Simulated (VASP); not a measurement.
Here is a VASP 6.6.1 calculation.

INCAR

```
ALGO = Normal
EDIFF = 1E-6
ENCUT = 600
GGA = PE
GGA_COMPAT = F
ISIF = 2
ISMEAR = 0
LASPH = T
LCHARG = F
LREAL = F
LWAVE = F
NBANDS = 24
NELM = 120
PREC = Accurate
SIGMA = 0.2
```

File KPOINTS:

```
k-points
0
Gamma
  3 3 3
```

The input POSCAR:

```
Mg5Te3
1.0
    6.5114279832      0.0000000000      0.0000000000
   -3.2557139916      5.6390620484      0.0000000000
    0.0000000000      0.0000000000      6.1406679177
Mg Te
5 3
Direct
    0.0000000000      0.0000000000      0.5000000000
    0.5000000000      0.0000000000      0.0000000000
    0.0000000000      0.5000000000      0.0000000000
    0.5000000000      0.5000000000      0.0000000000
    0.0000000000      0.0000000000      0.0000000000
    0.5000000000      0.0000000000      0.5000000000
    0.0000000000      0.5000000000      0.5000000000
    0.5000000000      0.5000000000      0.5000000000
```

Potentials or basis: VASP PAW PBE potentials, release 64 (Mg, Te).

The run is started by

```console
$ cat potpaw_PBE.64/Mg/POTCAR potpaw_PBE.64/Te/POTCAR > POTCAR
$ mpirun -np 1 vasp_std > vasp.out
```

Task: Estimate the pressure.

Result: 0.3 GPa.

Task: Predict the band gap on the k mesh.

Result: Zero (bands 14 and 15 overlap by 0.63 eV).

Stress tensor (GPa, compression positive):
```
0.25 0.00 0.00
0.00 0.25 0.00
0.00 0.00 0.51
```

Caveat: the k points lie up to 0.37 Å⁻¹ apart, too coarse for converged energies and pressures of a metal; semilocal functionals underestimate gaps, and a narrow one can read as zero; spin-orbit coupling is left out, which moves the levels of the heavy elements.

The PBE single point behind this (8 atoms in its input) needed 93 s of wall time on one MPI rank of Intel Xeon 8481C. The host was shared with other jobs, which can slow a run.
